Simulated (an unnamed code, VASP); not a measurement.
# B in VASP and in the unnamed code

```
CELL_PARAMETERS angstrom
1.23280 0.71176 2.79686
-1.23280 0.71176 2.79686
0.00000 -1.42351 2.79686
ATOMIC_POSITIONS crystal
B 0.10023 0.10023 0.10023
B 0.89977 0.89977 0.89977
```

Alike in both runs: task relaxation of cell and atoms; functional PBE; k mesh 27 × 27 × 27; occupations gaussian, width 0.1 eV; no spin polarisation.

|  | VASP | unnamed code |
| --- | --- | --- |
| version | VASP 6.6.1 | unnamed code |
| potentials or method | VASP PAW PBE potentials, release 64 (B) | scalar-relativistic, plane waves, PAW |
| plane-wave cutoff (eV) | 600 | 420 |
| valence electrons in the cell | 6 | 6 |

The unnamed code gave:

- gap on the k mesh at the Fermi level, each at its own relaxed structure (eV): none
- relaxed volume (Å³/atom): 7.39
- relaxed length of the cell vector where the two differ most in proportion (Å): 3.132

Question: Which values does VASP return?

Answer: gap on the k mesh at the Fermi level, each at its own relaxed structure (eV): none; relaxed volume (Å³/atom): 7.40; relaxed length of the cell vector where the two differ most in proportion (Å): 3.132.

A gap of «none» marks a metal or a gap that the smearing closes.
